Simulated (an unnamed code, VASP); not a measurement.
Hf in VASP and in the unnamed code

```
CELL_PARAMETERS angstrom
0.00000 2.23973 2.23973
2.23973 0.00000 2.23973
2.23973 2.23973 0.00000
ATOMIC_POSITIONS crystal
Hf 0.00000 0.00000 0.00000
```

Alike in both runs: functional r2SCAN; k mesh 16 × 16 × 16; occupations gaussian, width 0.1 eV; no spin polarisation.

The unnamed code relaxed the structure, and its values are those at the end. VASP's run is a single point on that final structure, the one shown.

```csv
,VASP,unnamed code
version,VASP 6.6.1,unnamed code
potentials or method,"VASP PAW PBE potentials, release 64 (Hf_pv)","scalar-relativistic, plane waves, PAW"
plane-wave cutoff (eV),520,500
valence electrons in the cell,10,26
```

VASP gave:

* gap on the k mesh at the Fermi level (eV): none
* pressure (GPa): -0.5

Question: What did the unnamed code give for the same quantities?

Answer: gap on the k mesh at the Fermi level (eV): none; pressure (GPa): 0.0.

VASP's potentials were made for PBE, not for r2SCAN. A gap of «none» marks a metal or a gap that the smearing closes. VASP's potentials hold 10 valence electrons a cell and the unnamed code's 26, so a difference there can come from the potentials and not from the codes.

Neither program's run includes spin-orbit coupling.

How long it took:

- unnamed code: 12 s of wall time on 1 thread of an Intel Xeon 6975P-C (Granite Rapids), started by `dft run input.yaml --threads 1 --pin off --max-ram 2560MiB --backend cpu --events-out ev --progress --plain --runs-dir out`.

Each run was timed once on a shared host, so it is rough. The unnamed code's time covers its whole relaxation, of 4 steps. The unnamed code was a development build. These times show the scale of the cost.
